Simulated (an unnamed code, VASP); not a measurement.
# One calculation of BN, two programs

```xyz
2
Lattice="2.4942 0.0015 -0.2229 -1.2385 2.1650 0.2229 -0.9343 -0.9056 3.5530" Properties=species:S:1:pos:R:3 pbc="T T T"
B     1.2497    2.1536   -0.0226
N     0.3095   -0.1958    3.4546
```

Alike in both runs: functional PBEsol; k mesh 12 × 12 × 12; no spin polarisation.

The unnamed code relaxed the structure, and its values are those at the end. VASP's run is a single point on that final structure, the one shown.

|  | VASP | unnamed code |
| --- | --- | --- |
| version | VASP 6.6.1 | unnamed code |
| potentials or method | VASP PAW PBE potentials, release 64 (B, N) | scalar-relativistic, plane waves, PAW |
| plane-wave cutoff (eV) | 520 | 420 |
| occupations | gaussian, width 0.01 eV | fixed |
| valence electrons in the cell | 8 | 8 |

VASP gave:

* gap on the k mesh at the Fermi level (eV): 4.24
* least direct gap on the mesh (eV): 4.62
* pressure (GPa): 0.3

Estimate the unnamed code's values.

gap on the k mesh at the Fermi level (eV): 4.25; least direct gap on the mesh (eV): 4.63; pressure (GPa): 0.0.

VASP's potentials were made for PBE, not for PBEsol. The unnamed code's warnings: near symmetry operations not taken.

Cost of the runs:

|  | unnamed code | VASP |
| --- | --- | --- |
| wall time | 143 s | not given |
| run on | 1 thread | 1 core |
| processor | Arm Neoverse V2 | Intel Xeon Platinum 8488C (Sapphire Rapids) |
| launch command | `dft run input.yaml --threads 1 --pin off --max-ram 3072MiB --backend cpu --events-out ev --progress --plain --runs-dir out` | `mpirun -np 1 vasp_std > vasp.out` |

Each run was timed once on a host shared with other jobs, which can slow it. The unnamed code's time covers its whole relaxation, of 10 steps. The unnamed code was a development build.
